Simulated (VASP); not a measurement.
# Yb (I4/mmm) in VASP: single point with PBE

Aim: the single point of Yb with PBE.

Program: VASP 6.6.1. These are calculated values, not measurements. Logs are shortened: lines on timing, memory, paths and dates and some standing lists are left out, and cuts for length are marked.

## Step 1: The cell of the first run

Symmetry: I4/mmm, No. 139, tetragonal system. The conventional cell has a = 4.035 Å, b = 4.035 Å, c = 5.486 Å, α = 90.00°, β = 90.00°, γ = 90.00°. Yb (site symmetry 4/mmm) has 12 Yb at 3.96 to 4.03 Å within 5.2 Å.

## Step 2: Single point, PBE, collinear spin, ferromagnetic start

Input file INCAR:

```
SYSTEM = Yb
PREC = Accurate
ENCUT = 520
EDIFF = 1E-6
ISMEAR = -1
SIGMA = 0.05
LREAL = .FALSE.
LASPH = .TRUE.
NELM = 150
ALGO = Fast
ISIF = 2
LWAVE = .FALSE.
LCHARG = .FALSE.
ISPIN = 2
MAGMOM = 1
LORBIT = 11
LMAXMIX = 6
GGA = PE
NBANDS = 22
```

Input file KPOINTS:

```
regular mesh
0
G
  7 7 7
  0 0 0
```

Input file POSCAR:

```
Yb
1.0
    0.0000000000      2.8528240000      2.7431000000
    2.8528240000      0.0000000000      2.7431000000
    2.8528240000      2.8528240000      0.0000000000
Yb
1
Direct
    0.0000000000      0.0000000000      0.0000000000
```

Potentials or basis: VASP PAW PBE potentials, release 64 (Yb).

Launch:

```
$ cat potpaw_PBE.64/Yb/POTCAR > POTCAR
$ mpirun -np 1 vasp_std > vasp.out
```

OUTCAR:

```text
SYSTEM = Yb
   PREC = Accurate
   ENCUT = 520
   EDIFF = 1E-6
   ISMEAR = -1
   LREAL = .FALSE.
   LASPH = .TRUE.
   NELM = 150
   ISIF = 2
   ISPIN = 2
   LORBIT = 11
   GGA = PE

 ion  position               nearest neighbor table
   1  0.000  0.000  0.000-

  LATTYP: Found a body centered tetragonal cell.
 ALAT       =     4.0345023919
 C/A-ratio  =     1.3598207331

  Lattice vectors:

 A1 = (   0.0000000000,  -2.8528240000,  -2.7431000000)
 A2 = (   0.0000000000,   2.8528240000,  -2.7431000000)
 A3 = (   2.8528240000,   0.0000000000,   2.7431000000)

Analysis of symmetry for initial positions (statically):
=====================================================================
 Subroutine PRICEL returns:
 Original cell was already a primitive cell.

 Routine SETGRP: Setting up the symmetry group for a
 body centered tetragonal supercell.

 Subroutine GETGRP returns: Found 16 space group operations
 (whereof 16 operations were pure point group operations)
 out of a pool of 16 trial point group operations.

The static configuration has the point symmetry D_4h.

Analysis of symmetry for dynamics (positions and initial velocities):
=====================================================================
 Subroutine PRICEL returns:
 Original cell was already a primitive cell.

 Routine SETGRP: Setting up the symmetry group for a
 body centered tetragonal supercell.

 Subroutine GETGRP returns: Found 16 space group operations
 (whereof 16 operations were pure point group operations)
 out of a pool of 16 trial point group operations.

The dynamic configuration has the point symmetry D_4h.

Analysis of structural, dynamic, and magnetic symmetry:
=====================================================================
 Subroutine PRICEL returns:
 Original cell was already a primitive cell.

 Routine SETGRP: Setting up the symmetry group for a
 body centered tetragonal supercell.

 Subroutine GETGRP returns: Found 16 space group operations
 (whereof 16 operations were pure point group operations)
 out of a pool of 16 trial point group operations.

The overall configuration has the point symmetry D_4h.

 Subroutine INISYM returns: Found 16 space group operations
 (whereof 16 operations are pure point group operations),
 and found     1 'primitive' translations

----------------------------------------------------------------------------------------

                                     Primitive cell

  volume of cell :      44.6500

  direct lattice vectors                    reciprocal lattice vectors
[... 98 lines left out ...]
   EMIN   =  10.00;   EMAX   =-10.00  energy-range for DOS
   EFERMI =   0.00;   METHOD = LEGACY
   ISMEAR =    -1;   SIGMA  =   0.05  broadening in eV -4-tet -1-fermi 0-gaus
   EFERMI_NEDOS =   21; number of points for ismear=-14 and -15
   IALGO  =     68    algorithm
   IMIX   =      4    mixing-type and parameters
     AMIX     =   0.40;   BMIX     =  1.00
     AMIX_MAG =   1.60;   BMIX_MAG =  1.00
  volume/ion in A,a.u.               =      44.65       301.31
  Fermi-wavevector in a.u.,A,eV,Ry     =   1.331082  2.515380 24.106510  1.771778
  Thomas-Fermi vector in A             =   2.460120
   LORBIT       =     11    0 simple, 1 ext, 2 COOP (PROOUT), +10 PAW based schemes
   GGA     = PE    functional components
   LHFCALC =     F    Hartree Fock is set to
   AEXX    =    0.0000 exact exchange contribution
   IVDW    =     0    specifies the selected vdW correction
   LEPSILON=     F    determine dielectric tensor
   LRPA    =     F    only Hartree local field effects (RPA)
 spin polarized calculation
 RMM-DIIS sequential band-by-band and
  energy-cutoff  :      520.00
  volume of cell :       44.65
 maximum number of plane-waves:      1226
 NGX is ok and might be reduce to    30

 number of electron      24.0000002 magnetization      -0.0091825

 number of electron      24.0000002 magnetization       0.0187155

 Free energy of the ion-electron system (eV)
  ---------------------------------------------------
  ext. energy  EPLUGINS =         0.00000000
  ---------------------------------------------------
  free energy    TOTEN  =        -3.46582419 eV

  energy without entropy =       -3.44423290  energy(sigma->0) =       -3.45502855

 E-fermi :   0.9555     XC(G=0):  -8.5417

 val. band max:        0.9412986875   @ k =  -0.2857   0.4286   0.1429
 cond. band min:       0.9769937520   @ k =  -0.4286  -0.0000   0.1429
 fundamental gap:      0.0356950646
 Fermi energy:         0.9555010536

 spin component 1

 k-point     1 :       0.0000    0.0000    0.0000
  band No.  band energies     occupation
      1     -50.9531      1.00000
      2     -23.2506      1.00000
      3     -23.2506      1.00000
      4     -23.2497      1.00000
      5      -3.7497      1.00000
      6       0.5493      0.99970
[... 589 lines left out ...]
     21      11.8003      0.00000
     22      14.9700      0.00000

 [... further k-points ...]

 spin component 2

 k-point     1 :       0.0000    0.0000    0.0000
  band No.  band energies     occupation
      1     -50.9526      1.00000
      2     -23.2493      1.00000
      3     -23.2493      1.00000
      4     -23.2485      1.00000
      5      -3.7290      1.00000
      6       0.5473      0.99972
[... 589 lines left out ...]
     21      11.8233      0.00000
     22      14.9867      0.00000

 [... further k-points ...]
[... 5 lines left out ...]
  --------------------------------------------------------------------------------------
  -------------------------------------------------------------------------------------
  Total       -0.1082785     -0.1082785     -0.0687497      0.0000000      0.0000000      0.0000000
  in kB       -3.8853583     -3.8853583     -2.4669478      0.0000000      0.0000000      0.0000000
  external PRESSURE =      -3.4125548 kB  Pullay stress =       0.0000000 kB

 VOLUME and BASIS-vectors are now :
 -----------------------------------------------------------------------------
  energy-cutoff  :      520.00
  volume of cell :       44.65
      direct lattice vectors                 reciprocal lattice vectors
     0.000000000  2.852824000  2.743100000    -0.175264930  0.175264930  0.182275528
     2.852824000  0.000000000  2.743100000     0.175264930 -0.175264930  0.182275528
     2.852824000  2.852824000  0.000000000     0.175264930  0.175264930 -0.182275528

 POSITION                                       TOTAL-FORCE (eV/Angst)
 -----------------------------------------------------------------------------------
      0.00000      0.00000      0.00000        -0.000000      0.000000      0.000000
 -----------------------------------------------------------------------------------
    total drift:                               -0.000000     -0.000000      0.000000

  FREE ENERGIE OF THE ION-ELECTRON SYSTEM (eV)
  ---------------------------------------------------
  free  energy   TOTEN  =        -3.4658241898 eV

  energy  without entropy=       -3.4442329007  energy(sigma->0) =       -3.45502855

 total charge

# of ion       s       p       d       f       tot
--------------------------------------------------
    1        2.207   5.976   0.178  13.666  22.027

 magnetization (x)

# of ion       s       p       d       f       tot
--------------------------------------------------
    1       -0.000   0.002   0.003  -0.002   0.002
```

OSZICAR:

```text
N       E                     dE             d eps       ncg     rms          rms(c)
DAV:   1     0.133991560294E+03    0.13399E+03   -0.79480E+03  4970   0.698E+03
DAV:   2     0.136845689475E+02   -0.12031E+03   -0.11493E+03  4876   0.715E+02
DAV:   3    -0.107306003947E+01   -0.14758E+02   -0.14564E+02  5204   0.105E+02
[... 51 lines left out ...]
RMM:  55    -0.346579555951E+01    0.59932E-04   -0.37482E-05  5688   0.111E-01    0.254E-01
RMM:  56    -0.346578259603E+01    0.12963E-04   -0.14536E-05  5529   0.658E-02    0.236E-01
RMM:  57    -0.346579101629E+01   -0.84203E-05   -0.17487E-05  5538   0.883E-02    0.211E-01
RMM:  58    -0.346582493119E+01   -0.33915E-04   -0.39435E-05  5704   0.112E-01    0.148E-01
RMM:  59    -0.346582418975E+01    0.74144E-06   -0.47693E-06  4633   0.357E-02
   1 F= -.34658242E+01 E0= -.34550285E+01  d E =-.215913E-01  mag=     0.0182
```

Run time: 3.9 min. Hardware: 1 thread of Intel Xeon 6975P-C (Granite Rapids), shared host; peak memory 0.24 GiB.

Results:

* Free energy: -3.4658 eV
* Pressure: -0.3 GPa
* Band gap on the k mesh: zero (filled and empty bands overlap)
* Net moment: 0.02 μB per cell
* Valence electrons inside the program's atomic spheres: Yb 22.03

Stress tensor (GPa, compression positive):
```
-0.39  0.00  0.00
 0.00 -0.39  0.00
 0.00  0.00 -0.25
```

Caveat: spin-orbit coupling is left out, which moves the levels of the heavy elements. The state reached can hang on the start; a lower one may exist.

The gap in the log of VASP goes by the Fermi energy; the results here count the filled bands.